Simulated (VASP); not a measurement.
## MgO2: relaxation of cell and atoms with PBE

MgO2:

```
CELL_PARAMETERS angstrom
-2.21572 2.21572 2.73081
2.21572 -2.21572 2.73081
2.21572 2.21572 -2.73081
ATOMIC_POSITIONS crystal
Mg 0.25000 0.25000 0.00000
Mg 0.75000 0.75000 0.00000
O 0.11956 0.61956 0.73913
O 0.61956 0.88044 0.50000
O 0.88044 0.38044 0.26087
O 0.38044 0.11956 0.50000
```

- Program: VASP 6.6.1
- Task: relaxation of cell and atoms
- Functional: PBE
- Potentials or basis: VASP PAW PBE potentials, release 64 (Mg_sv, O)
- Cutoff: 750 eV
- k mesh: 8 × 8 × 8
- Occupations: gaussian, width 0.02 eV
- Spin: no spin polarisation
- Dipole correction: no
- Mended: yes
- Further INCAR settings: ALGO = Normal; EDIFF = 1e-07; IBRION = 2; EDIFFG = -0.005; NSW = 100; ISIF = 3

```
Relaxed volume                        : 8.91 Å³/atom
Relaxed cell                          : a = 4.152 Å, b = 4.152 Å, c = 4.152 Å, α = 115.57°, β = 115.57°, γ = 97.85°
Space group after relaxing (to 0.1 Å) : I4/mcm (No. 140)
Energy gained by relaxing             : 0.2 meV/atom
Ionic steps                           : 4
Pressure after relaxing               : 0.1 GPa
Band gap on the k mesh                : 2.66 eV (least direct gap 3.53 eV)
```

The path:
| step | energy change (eV) | largest force (eV/Å) | pressure (GPa) | volume (Å³) |
| --- | --- | --- | --- | --- |
| 1 | 0.0000 | 0.1358 | -0.19 | 53.63 |
| 2 | -0.0002 | 0.1261 | -0.43 | 53.55 |
| 3 | -0.0010 | 0.0033 | -0.31 | 53.58 |
| 4 | -0.0011 | 0.0003 | 0.05 | 53.46 |

Final structure:
```
Mg O
1.0
    -2.21333    2.21333    2.72801
     2.21333   -2.21333    2.72801
     2.21333    2.21333   -2.72801
Mg O
2 4
Direct
  0.25000 0.25000 0.00000
  0.75000 0.75000 0.00000
  0.12017 0.62017 0.74033
  0.62017 0.87983 0.50000
  0.87983 0.37983 0.25967
  0.37983 0.12017 0.50000
```

Levels at points of the mesh, in eV from the valence-band top:
```csv
k point,band 19,band 20,band 21,band 22,band 23,band 24,band 25,band 26
"(0.00, 0.00, 0.00)",-3.99,-2.60,-2.60,-0.26,3.98,3.98,4.59,9.49
"(0.50, 0.00, 0.00)",-1.96,-1.96,-1.70,-1.70,2.94,2.94,7.71,7.71
"(0.50, 0.50, 0.00)",-3.11,-1.89,-1.61,-1.18,3.50,3.88,7.49,7.55
"(0.50, 0.50, 0.50)",-3.40,-1.20,-1.20,0.00,3.71,3.71,8.87,9.28
```

Run time: 4 min on 1 thread of Intel(R) Xeon(R) 6975P-C (Granite Rapids) (shared host), peak memory 0.31 GiB.

A k mesh can miss the band edges.
